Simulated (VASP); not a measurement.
Write the native input for VASP 6.6.1 that does the following.

- Task: single point
- Functional: PBE
- Potentials or basis: VASP PAW PBE potentials, release 64 (Sb, Se)
- Cutoff: 500 eV
- k mesh: 4 × 4 × 2
- Occupations: gaussian, width 0.2 eV
- Spin: no spin polarisation
- Dipole correction: no
- Further INCAR settings: ALGO = Normal; EDIFF = 1e-06; NBANDS = 26

The structure of SbSe5 lies in POSCAR:

```
SbSe5
1.0
    2.7618452157     -4.0416612274      0.0000000000
    2.7618452157      4.0416612274      0.0000000000
    0.0000000000      0.0000000000      7.6527587442
Sb Se
1 5
Direct
    0.5000000000      0.5000000000      0.5000000000
    0.2582256697      0.8227054594      0.7385181629
    0.7417743303      0.1772945406      0.7385181629
    0.1772945406      0.7417743303      0.2614818371
    0.8227054594      0.2582256697      0.2614818371
    0.0000000000      0.0000000000      0.0000000000
```

The cell was generated, and may not be a known phase.

The input as run:

INCAR

```
  PREC = Accurate
  ENCUT = 500
  EDIFF = 1E-6
  ISMEAR = 0
  SIGMA = 0.2
  LREAL = False
  LASPH = True
  NELM = 120
  ALGO = Normal
  ISIF = 2
  LWAVE = False
  LCHARG = False
  GGA = PE
  NBANDS = 26
  GGA_COMPAT = False
```

KPOINTS

```
Automatic mesh
0
Gamma
  4 4 2
```

Potentials or basis: VASP PAW PBE potentials, release 64 (Sb, Se).

The run is started by

```sh
$ cat potpaw_PBE.64/Sb/POTCAR potpaw_PBE.64/Se/POTCAR > POTCAR
$ mpirun -np 1 vasp_std > vasp.out
```

It gave:

| Item | Value |
| --- | --- |
| Pressure | 0.0 GPa |
| Largest force | 0.017 eV/Å |
| Band gap on the k mesh | zero (an odd number of electrons rules out a gap without spin polarisation) |

Caveat: the k points lie up to 0.41 Å⁻¹ apart, too coarse for converged energies and pressures of a metal; spin-orbit coupling is left out, which moves the levels of the heavy elements; an odd number of electrons without spin polarisation forces a metal; a magnetic or distorted state may lie lower.

It took 31 s on 1 thread of Intel Xeon 8481C (shared host), peak memory 0.26 GiB.
